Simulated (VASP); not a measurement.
**CaO: relaxation of cell and atoms with PBE**

Crystal: CaO.

```
Ca O
1.0
     3.41540    0.00000    0.00000
    -1.70770    2.95782    0.00000
     0.00000    0.00000    5.57731
Ca O
2 2
Cartesian
  0.0000 0.0000 0.0000
  0.0000 0.0000 2.7887
  0.0000 1.9719 1.3943
  1.7077 0.9859 4.1830
```

```
Program                : VASP 6.6.1
Task                   : relaxation of cell and atoms
Functional             : PBE
Potentials or basis    : VASP PAW PBE potentials, release 64 (Ca_sv, O)
Cutoff                 : 600 eV
k mesh                 : 9 × 9 × 6
Occupations            : gaussian, width 0.02 eV
Spin                   : no spin polarisation
Dipole correction      : no
Further INCAR settings : ALGO = Normal; EDIFF = 1e-06; IBRION = 2; EDIFFG = -0.01; NSW = 65; ISIF = 3
```

```
Relaxed volume                        : 14.29 Å³/atom
Relaxed cell                          : a = 3.351 Å, b = 3.351 Å, c = 5.878 Å, α = 90.00°, β = 90.00°, γ = 120.00°
Space group after relaxing (to 0.1 Å) : P6_3/mmc (No. 194)
Energy gained by relaxing             : 38.7 meV/atom
Ionic steps                           : 8
Pressure after relaxing               : 0.0 GPa
Band gap on the k mesh                : 3.77 eV
```

Step by step:
| step | energy change (eV) | largest force (eV/Å) | pressure (GPa) | volume (Å³) |
| --- | --- | --- | --- | --- |
| 1 | 0.0000 | 0.0000 | 1.84 | 56.34 |
| 2 | -0.1536 | 0.0000 | -0.75 | 57.57 |
| 3 | -0.1540 | 0.0000 | -0.65 | 57.51 |
| 4 | -0.1539 | 0.0000 | -0.72 | 57.54 |
| 5 | -0.1547 | 0.0000 | 0.16 | 57.04 |
| 6 | -0.1547 | 0.0000 | -0.04 | 57.16 |
| 7 | -0.1547 | 0.0000 | -0.05 | 57.17 |
| 8 | -0.1548 | 0.0000 | -0.02 | 57.15 |

Final structure:
```
Ca O
1.0
     3.35058    0.00000    0.00000
    -1.67529    2.90169    0.00000
     0.00000    0.00000    5.87776
Ca O
2 2
Direct
  0.00000 0.00000 0.00000
  0.00000 0.00000 0.50000
  0.33333 0.66667 0.25000
  0.66667 0.33333 0.75000
```

Levels at points of the mesh, in eV from the valence-band top:
```tsv
k point	band 14	band 15	band 16	band 17	band 18	band 19
(0.00, 0.00, 0.00)	-0.25	0.00	0.00	3.77	4.73	6.30
(0.00, 0.00, 0.50)	-0.56	-0.56	-0.56	5.75	5.75	6.51
```

Run time: 110 s on 1 thread of Intel(R) Xeon(R) 6975P-C (Granite Rapids) (shared host), peak memory 0.23 GiB.

A k mesh can miss the band edges.
